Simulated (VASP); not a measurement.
Input of a VASP 6.6.1 run:

Contents of INCAR:

```
SYSTEM = Mg3CO3
PREC = Accurate
ENCUT = 520
EDIFF = 1E-6
ISMEAR = 0
SIGMA = 0.05
LREAL = .False.
LASPH = .True.
NELM = 150
ALGO = Normal
ISIF = 2
LWAVE = .False.
LCHARG = .True.
ISPIN = 2
MAGMOM = 0 0 0 0 0 0 2
LORBIT = 11
LDIPOL = .True.
IDIPOL = 3
DIPOL = 0.5 0.5 0.348
GGA = PE
LELF = .True.
LVHAR = .True.
LVACPOTAV = .True.
NBANDS = 27
```

Contents of KPOINTS:

```
regular mesh
0
Gamma
  9 9 1
  0 0 0
```

Contents of POSCAR:

```
Mg3CO3
1.0
    3.0085896345      0.0000000000      0.0000000000
   -1.5042948172      2.6055150530      0.0000000000
    0.0000000000      0.0000000000     23.0789991983
O Mg C
3 3 1
Direct
    0.3333333333      0.6666666667      0.1733177408
    0.0000000000      0.0000000000      0.2797566348
    0.6666666667      0.3333333333      0.3878522578
    0.6666666667      0.3333333333      0.2265371878
    0.3333333333      0.6666666667      0.3281901435
    0.0000000000      0.0000000000      0.4367173425
    0.0000000000      0.0000000000      0.6070020228
```

Potentials or basis: VASP PAW PBE potentials, release 64 (O, Mg, C).

Launch:

```bash
$ cat potpaw_PBE.64/O/POTCAR potpaw_PBE.64/Mg/POTCAR potpaw_PBE.64/C/POTCAR > POTCAR
$ mpirun -np 1 vasp_std > vasp.out
```

Predict the net moment.

0.76 μB per cell.

Predict the site moments.

O +0.00, -0.01 (each value once); Mg -0.00, +0.00 (each value once); C +0.40 μB.

Forces on the atoms (eV/Å):
```
O    0.000  0.000  1.526
O    0.000  0.000  1.439
O    0.000  0.000  0.114
Mg   0.000  0.000 -2.907
Mg   0.000  0.000 -0.066
Mg   0.000  0.000  0.213
C    0.000  0.000 -0.318
```

Caveat: a moment this small can come from the mesh or the smearing.

Run time: the PBE single point behind this (7 atoms in its input) needed 11 min on one MPI rank of virtual AMD Turin. The host was shared with other jobs.
